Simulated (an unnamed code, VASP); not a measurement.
Two plane-wave programs on In

The input POSCAR:

```
In
1.0
   -1.6297352700      1.6297352700      2.4928993500
    1.6297352700     -1.6297352700      2.4928993500
    1.6297352700      1.6297352700     -2.4928993500
In
1
Direct
    0.0000000000      0.0000000000      0.0000000000
```

Contents of INCAR.step1:

```
SYSTEM = In
  PREC = Accurate
  ENCUT = 550
  ISMEAR = 0
  SIGMA = 0.1
  LREAL = .FALSE.
  LASPH = .TRUE.
  NELM = 120
  NBANDS = 12
  GGA = PE
  ALGO = Normal
  EDIFF = 1E-5
  LWAVE = .TRUE.
  LCHARG = .FALSE.
  GGA_COMPAT = .FALSE.
```

File INCAR.step2:

```
SYSTEM = In
  PREC = Accurate
  ENCUT = 550
  EDIFF = 1E-6
  ISMEAR = 0
  SIGMA = 0.1
  LREAL = .FALSE.
  LASPH = .TRUE.
  NELM = 120
  ALGO = Normal
  ISIF = 2
  LWAVE = .FALSE.
  LCHARG = .FALSE.
  METAGGA = R2SCAN
  LMIXTAU = .TRUE.
  NBANDS = 12
  ISTART = 1
  GGA_COMPAT = .FALSE.
```

File KPOINTS:

```
regular mesh
0
G
  8 8 8
  0 0 0
```

Input for the unnamed code:

```yaml
crystal:
  lattice:
    - [-1.62973527, 1.62973527, 2.49289935]
    - [1.62973527, -1.62973527, 2.49289935]
    - [1.62973527, 1.62973527, -2.49289935]
  atoms:
    - { symbol: In, position: [0.0, 0.0, 0.0] }
basis:
  ecutwfc: 500
kpoints:
  mp_grid: { grid: [8, 8, 8] }
hamiltonian:
  xc: r2scan
scf:
  occupations: { method: gaussian, width: 0.1 }
output:
  forces: true
  stress: true
  eigenvalues: true
```

Alike in both runs: task single point; functional r2SCAN; k mesh 8 × 8 × 8; occupations gaussian, width 0.1 eV; no spin polarisation.

|  | VASP | unnamed code |
| --- | --- | --- |
| version | VASP 6.6.1 | unnamed code |
| potentials or method | VASP PAW PBE potentials, release 64 (In_d) | scalar-relativistic, plane waves, PAW |
| plane-wave cutoff (eV) | 550 | 500 |
| valence electrons in the cell | 13 | 13 |

|  | VASP | unnamed code | unnamed code less VASP |
| --- | --- | --- | --- |
| gap on the k mesh at the Fermi level (eV) | none | none | - |
| pressure (GPa) | -0.5 | -0.5 | -0.03 |
| traceless stress, the component that is largest in VASP (GPa) | 3.06 | 3.05 | -0.005 |

VASP's potentials were made for PBE, not for r2SCAN. A gap of «none» marks a metal or a gap that the smearing closes. The functional is the same, so the differences come from potentials, cutoffs and numerics.
